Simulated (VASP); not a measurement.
Set up this calculation in VASP 6.6.1, as the native input.

| Item | Value |
| --- | --- |
| Task | single point |
| Functional | PBE |
| Potentials or basis | VASP PAW PBE potentials, release 64 (In_d, Pt, Se) |
| Cutoff | 500 eV |
| k mesh | 6 × 6 × 2 |
| Occupations | gaussian, width 0.1 eV |
| Spin | collinear spin |
| Starting moments | [0.0, 0.0, 0.0, 0.0, 1.0, 0.0] μB |
| Dipole correction | no |
| Further INCAR settings | ALGO = Normal; EDIFF = 1e-06; NBANDS = 47 |

The structure of In4PtSe lies in POSCAR:

```
In4PtSe
1.0
    3.8605935140      0.0000000000      0.0000000000
   -1.9302967570      3.3433720568      0.0000000000
    0.0000000000      0.0000000000     11.9868710260
In Pt Se
4 1 1
Direct
    0.0000000000      0.0000000000      0.1369800508
    0.6666666667      0.3333333333      0.3417257910
    0.6666666667      0.3333333333      0.6582742090
    0.0000000000      0.0000000000      0.8630199492
    0.3333333333      0.6666666667      0.0000000000
    0.3333333333      0.6666666667      0.5000000000
```

The cell was generated, and may not be a known phase.

These files were run (other wordings do the same):

INCAR

```
SYSTEM = In4PtSe
ALGO = Normal
EDIFF = 1E-6
ENCUT = 500
GGA = PE
GGA_COMPAT = .FALSE.
ISIF = 2
ISMEAR = 0
ISPIN = 2
LASPH = .TRUE.
LCHARG = .FALSE.
LMAXMIX = 4
LORBIT = 11
LREAL = .FALSE.
LWAVE = .FALSE.
MAGMOM = 0 0 0 0 1 0
NBANDS = 47
NELM = 200
PREC = Accurate
SIGMA = 0.1
```

KPOINTS

```
k-points
0
G
  6 6 2
  0 0 0
```

Potentials or basis: VASP PAW PBE potentials, release 64 (In_d, Pt, Se).

Command:

```console
$ cat potpaw_PBE.64/In_d/POTCAR potpaw_PBE.64/Pt/POTCAR potpaw_PBE.64/Se/POTCAR > POTCAR
$ mpirun -np 1 vasp_std > vasp.out
```

It gave:

```json
{
 "Pressure": "-0.1 GPa",
 "Largest force": "0.065 eV/Å",
 "Band gap on the k mesh": "zero (filled and empty bands overlap)",
 "Net moment": "0.00 μB per cell",
 "Valence electrons inside the program's atomic spheres": "In 11.35, 11.28 (each value once); Pt 9.25; Se 3.82"
}
```

Caveat: spin-orbit coupling is left out, which moves the levels of the heavy elements.

Run time: 2.8 min on 1 thread of Oxide Virtual Turin-like Processor, with other jobs on the host, peak memory 0.36 GiB.
